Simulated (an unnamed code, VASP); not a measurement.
## WS2 in VASP and in the unnamed code

Contents of INCAR:

```
SYSTEM = WS2
PREC     = Accurate       ! precision mode
ENCUT    = 500            ! plane-wave cutoff, eV
EDIFF    = 1E-6           ! SCF threshold, eV
ISMEAR   = 0              ! smearing method
SIGMA    = 0.01           ! smearing width, eV
LREAL    = .FALSE.        ! projectors in reciprocal space
LASPH    = .TRUE.         ! aspherical terms in the spheres
NELM     = 120            ! most SCF steps
ALGO     = Normal         ! electronic algorithm
ISIF     = 2              ! what is computed and relaxed
LWAVE    = .FALSE.        ! write WAVECAR
LCHARG   = .FALSE.        ! write CHGCAR
GGA      = PS             ! functional
NBANDS   = 35             ! bands
GGA_COMPAT= .FALSE.
```

File KPOINTS:

```
regular mesh
0
G
  8 8 2
  0 0 0
```

The input POSCAR:

```
WS2
1.0
    3.1619010119      0.0000000000      0.0000000000
   -1.5809505060      2.7382866006      0.0000000000
    0.0000000000      0.0000000000     12.6689864778
W S
2 4
Direct
    0.3333333333      0.6666666667      0.2500000000
    0.6666666667      0.3333333333      0.7500000000
    0.3333333333      0.6666666667      0.6267228807
    0.6666666667      0.3333333333      0.1267228807
    0.3333333333      0.6666666667      0.8732771193
    0.6666666667      0.3333333333      0.3732771193
```

Input for the unnamed code:

```yaml
crystal:
  lattice:
    - [3.1619010119, 0.0, 0.0]
    - [-1.58095050595, 2.73828660056, 0.0]
    - [0.0, 0.0, 12.66898647785]
  atoms:
    - { symbol: W, position: [0.333333333333, 0.666666666667, 0.25] }
    - { symbol: W, position: [0.666666666667, 0.333333333333, 0.75] }
    - { symbol: S, position: [0.333333333333, 0.666666666667, 0.626722880679] }
    - { symbol: S, position: [0.666666666667, 0.333333333333, 0.126722880679] }
    - { symbol: S, position: [0.333333333333, 0.666666666667, 0.873277119321] }
    - { symbol: S, position: [0.666666666667, 0.333333333333, 0.373277119321] }
kpoints:
  mp_grid: { grid: [8, 8, 2] }
scf:
  occupations: { method: fixed }
  convergence: { dr2_threshold: 1.0e-10 }
hamiltonian:
  xc: pbesol
  pseudopotentials: { kind: all_electron, lapw: { basis_error: 0.0005 } }
output:
  forces: true
  stress: true
  eigenstates:
    kpoints:
      - [0.0, 0.0, 0.0]
      - [-0.347433062, 0.173716519, 2.0e-09]
      - [-0.173716543, -0.173716519, 2.0e-09]
      - [-0.173716543, 0.347433062, 2.0e-09]
      - [-0.666666667, 0.333333333, 0.0]
      - [0.0, 0.0, -0.5]
      - [-0.5, 0.0, 0.0]
      - [-0.5, 0.5, 0.0]
      - [0.0, -0.5, 0.0]
      - [-0.5, 0.0, -0.5]
      - [-0.5, 0.5, -0.5]
      - [0.0, -0.5, -0.5]
  eigenvalues: true
```

Change from the starting cell: film at in-plane strain +0.005.

Alike in both runs: task single point; functional PBEsol; k mesh 8 × 8 × 2; no spin polarisation.

```csv
,VASP,unnamed code
version,VASP 6.6.1,unnamed code
potentials or method,"VASP PAW PBE potentials, release 64 (W_sv, S), cutoff 500 eV","all-electron LAPW, scalar-relativistic"
occupations,"gaussian, width 0.01 eV",fixed
```

|  | VASP | unnamed code | unnamed code less VASP |
| --- | --- | --- | --- |
| gap on the k mesh at the Fermi level (eV) | 1.25 | 1.23 | -0.011 |
| pressure (GPa) | -0.8 | -0.9 | -0.07 |
| traceless stress, the component that is largest in VASP (GPa) | 0.99 | 0.95 | -0.046 |
| rms of the force components (eV/Å) | 0.010 | 0.001 | -0.0091 |

VASP's potentials were made for PBE, not for PBEsol. Atom by atom the forces differ by 0.009 eV/Å (rms over components). The unnamed code ran all-electron here, and VASP with PAW potentials.

Neither program's run includes spin-orbit coupling.

Cost of the runs:

|  | VASP | unnamed code |
| --- | --- | --- |
| wall time | not given | 75 s |
| run on | 1 core | 1 thread |
| processor | Intel Xeon Platinum 8488C (Sapphire Rapids) | Intel Xeon Platinum 8488C (Sapphire Rapids) |
| launch command | `mpirun -np 1 vasp_std > vasp.out` | `dft run input.yaml --threads 1 --pin off --max-ram 3072MiB --backend cpu --events-out ev --progress --plain --runs-dir out` |

Each time is that of a single run on a host shared with other jobs, which can slow it. A time includes anything else that the run computed. The unnamed code was a development build.
